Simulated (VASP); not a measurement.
# PbF2 (Fm-3m) in VASP: further runs, part 2 of 2

VASP 6.6.1. The steps go on from the part before.

**3. Single point, PBE**

INCAR reads:

```
SYSTEM = PbF2
ALGO = Normal
EDIFF = 1E-6
ENCUT = 600
GGA = PE
GGA_COMPAT = .False.
ISIF = 2
ISMEAR = 0
LASPH = .True.
LCHARG = .False.
LREAL = .False.
LWAVE = .False.
NBANDS = 21
NELM = 120
PREC = Accurate
SIGMA = 0.1
```

KPOINTS reads:

```
k-points
0
Gamma
  6 6 6
  0 0 0
```

POSCAR reads:

```
PbF2
1.0
    0.0000000000      2.9579484300      2.9579484300
    2.9579484300      0.0000000000      2.9579484300
    2.9579484300      2.9579484300      0.0000000000
Pb F
1 2
Direct
    0.0000000000      0.0000000000      0.0000000000
    0.7500000000      0.7500000000      0.7500000000
    0.2500000000      0.2500000000      0.2500000000
```

Potentials or basis: VASP PAW PBE potentials, release 64 (Pb_d, F).

Launch:

```bash
$ cat potpaw_PBE.64/Pb_d/POTCAR potpaw_PBE.64/F/POTCAR > POTCAR
$ mpirun -np 1 vasp_std > vasp.out
```

OUTCAR:

```text
SYSTEM = PbF2
   EDIFF = 1E-6
   ENCUT = 600
   GGA = PE
   ISIF = 2
   ISMEAR = 0
   LASPH = .True.
   LREAL = .False.
   NELM = 120
   PREC = Accurate

 ion  position               nearest neighbor table
   1  0.000  0.000  0.000-   2 2.56   2 2.56   2 2.56   2 2.56   3 2.56   3 2.56   3 2.56   3 2.56

   2  0.750  0.750  0.750-   1 2.56   1 2.56   1 2.56   1 2.56
   3  0.250  0.250  0.250-   1 2.56   1 2.56   1 2.56   1 2.56

  LATTYP: Found a face centered cubic cell.
 ALAT       =     5.9158968600

  Lattice vectors:

 A1 = (   0.0000000000,   2.9579484300,   2.9579484300)
 A2 = (   2.9579484300,   0.0000000000,   2.9579484300)
 A3 = (   2.9579484300,   2.9579484300,   0.0000000000)

Analysis of symmetry for initial positions (statically):
=====================================================================
 Subroutine PRICEL returns:
 Original cell was already a primitive cell.

 Routine SETGRP: Setting up the symmetry group for a
 face centered cubic supercell.

 Subroutine GETGRP returns: Found 48 space group operations
 (whereof 48 operations were pure point group operations)
 out of a pool of 48 trial point group operations.

The static configuration has the point symmetry O_h .

Analysis of symmetry for dynamics (positions and initial velocities):
=====================================================================
 Subroutine PRICEL returns:
 Original cell was already a primitive cell.

 Routine SETGRP: Setting up the symmetry group for a
 face centered cubic supercell.

 Subroutine GETGRP returns: Found 48 space group operations
 (whereof 48 operations were pure point group operations)
 out of a pool of 48 trial point group operations.

The dynamic configuration has the point symmetry O_h .

 Subroutine INISYM returns: Found 48 space group operations
 (whereof 48 operations are pure point group operations),
[... 103 lines left out ...]
   EFERMI =   0.00;   METHOD = LEGACY
   ISMEAR =     0;   SIGMA  =   0.10  broadening in eV -4-tet -1-fermi 0-gaus
   EFERMI_NEDOS =   21; number of points for ismear=-14 and -15
   IALGO  =     38    algorithm
   IMIX   =      4    mixing-type and parameters
     AMIX     =   0.40;   BMIX     =  1.00
     AMIX_MAG =   1.60;   BMIX_MAG =  1.00
  volume/ion in A,a.u.               =      17.25       116.43
  Fermi-wavevector in a.u.,A,eV,Ry     =   1.333911  2.520727 24.209105  1.779319
  Thomas-Fermi vector in A             =   2.462733
   LORBIT       =      0    0 simple, 1 ext, 2 COOP (PROOUT), +10 PAW based schemes
   GGA     = PE    functional components
   LHFCALC =     F    Hartree Fock is set to
   AEXX    =    0.0000 exact exchange contribution
   IVDW    =     0    specifies the selected vdW correction
   LEPSILON=     F    determine dielectric tensor
   LRPA    =     F    only Hartree local field effects (RPA)
 non-spin polarized calculation
 Gauss-broadening in eV      SIGMA  =   0.10
  energy-cutoff  :      600.00
  volume of cell :       51.76
 maximum number of plane-waves:      1759
 NGX is ok and might be reduce to    36

 number of electron      28.0000009 magnetization

 Free energy of the ion-electron system (eV)
  ---------------------------------------------------
  ext. energy  EPLUGINS =         0.00000000
  ---------------------------------------------------
  free energy    TOTEN  =       -14.33181127 eV

  energy without entropy =      -14.33181127  energy(sigma->0) =      -14.33181127

 E-fermi :   2.4374     XC(G=0):  -9.4350

 val. band max:        1.9363637111   @ k =  -0.3333   0.3333   0.1667
 cond. band min:       6.3756782923   @ k =   0.5000   0.5000   0.0000
 fundamental gap:      4.4393145813
 Fermi energy:         2.4374000538

 k-point     1 :       0.0000    0.0000    0.0000
  band No.  band energies     occupation
      1     -19.1859      2.00000
      2     -18.5565      2.00000
      3     -12.4841      2.00000
      4     -12.4841      2.00000
      5     -12.4841      2.00000
      6     -12.4250      2.00000
[... 373 lines left out ...]
     20      17.3303      0.00000
     21      18.5975      0.00000

------------------------ aborting loop because EDIFF is reached ----------------------------------------

  FORCE on cell =-STRESS in cart. coord.  units (eV):
  Direction    XX          YY          ZZ          XY          YZ          ZX
  --------------------------------------------------------------------------------------
  -------------------------------------------------------------------------------------
  Total        0.9370689      0.9370689      0.9370689      0.0000000      0.0000000     -0.0000000
  in kB       29.0054972     29.0054972     29.0054972      0.0000000      0.0000000     -0.0000000
  external PRESSURE =      29.0054972 kB  Pullay stress =       0.0000000 kB

 VOLUME and BASIS-vectors are now :
 -----------------------------------------------------------------------------
  energy-cutoff  :      600.00
  volume of cell :       51.76
      direct lattice vectors                 reciprocal lattice vectors
     0.000000000  2.957948430  2.957948430    -0.169036077  0.169036077  0.169036077
     2.957948430  0.000000000  2.957948430     0.169036077 -0.169036077  0.169036077
     2.957948430  2.957948430  0.000000000     0.169036077  0.169036077 -0.169036077

 POSITION                                       TOTAL-FORCE (eV/Angst)
 -----------------------------------------------------------------------------------
      0.00000      0.00000      0.00000        -0.000000      0.000000     -0.000000
      4.43692      4.43692      4.43692         0.000000      0.000000     -0.000000
      1.47897      1.47897      1.47897         0.000000     -0.000000      0.000000
 -----------------------------------------------------------------------------------
    total drift:                                0.000000      0.000000      0.000000

  FREE ENERGIE OF THE ION-ELECTRON SYSTEM (eV)
  ---------------------------------------------------
  free  energy   TOTEN  =       -14.3318112713 eV

  energy  without entropy=      -14.3318112713  energy(sigma->0) =      -14.33181127
```

stdout:

```text
POSCAR found type information on POSCAR PbF
 POSCAR found :  2 types and       3 ions
 scaLAPACK will be used
 LDA part: xc-table for (Slater+PW92), standard interpolation
 POSCAR, INCAR and KPOINTS ok, starting setup
 FFT: planning ... GRIDC
 FFT: planning ... GRID_SOFT
 FFT: planning ... GRID
 WAVECAR not read
 entering main loop
```

Run time: 39 s. Hardware: 1 thread of Intel Xeon 8481C, shared host; peak memory 0.2 GiB.

Results:

```
Free energy            : -14.3318 eV
Pressure               : 2.9 GPa
Band gap on the k mesh : 4.44 eV (least direct gap 4.56 eV)
```

Caveat: spin-orbit coupling is left out, which moves the levels of the heavy elements. A k mesh can miss the band edges.
